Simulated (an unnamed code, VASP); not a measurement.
# Li in VASP and in the unnamed code

```
CELL_PARAMETERS angstrom
0.00000 2.20200 2.30109
2.20200 0.00000 2.30109
2.20200 2.20200 0.00000
ATOMIC_POSITIONS crystal
Li 0.00000 0.00000 0.00000
```

Change from the starting cell: strain +0.0450 x Voigt [0, 0, 1, 0, 0, 0], atoms carried along.

Alike in both runs: task single point; functional r2SCAN; k mesh 18 × 18 × 18; occupations gaussian, width 0.15 eV; no spin polarisation.

|  | VASP | unnamed code |
| --- | --- | --- |
| version | VASP 6.6.1 | unnamed code |
| potentials or method | VASP PAW PBE potentials, release 64 (Li_sv) | scalar-relativistic, plane waves, PAW |
| plane-wave cutoff (eV) | 830 | 500 |
| valence electrons in the cell | 3 | 3 |

|  | VASP | unnamed code | unnamed code less VASP |
| --- | --- | --- | --- |
| gap on the k mesh at the Fermi level (eV) | none | none | - |
| pressure (GPa) | -0.8 | -0.7 | +0.10 |
| traceless stress, the component that is largest in VASP (GPa) | -0.22 | -0.16 | +0.060 |

VASP's potentials were made for PBE, not for r2SCAN. A gap of «none» marks a metal or a gap that the smearing closes.

Run times:

- unnamed code: 8.3 s of wall time on 1 thread of an Arm Neoverse V1, started by `dft run input.yaml --threads 1 --pin off --max-ram 2560MiB --backend cpu --events-out ev --progress --plain --runs-dir out`.

Each run was timed once on a host shared with other jobs, which can slow it. A time includes anything else that the run computed. The unnamed code was a development build. These times show the scale of the cost.
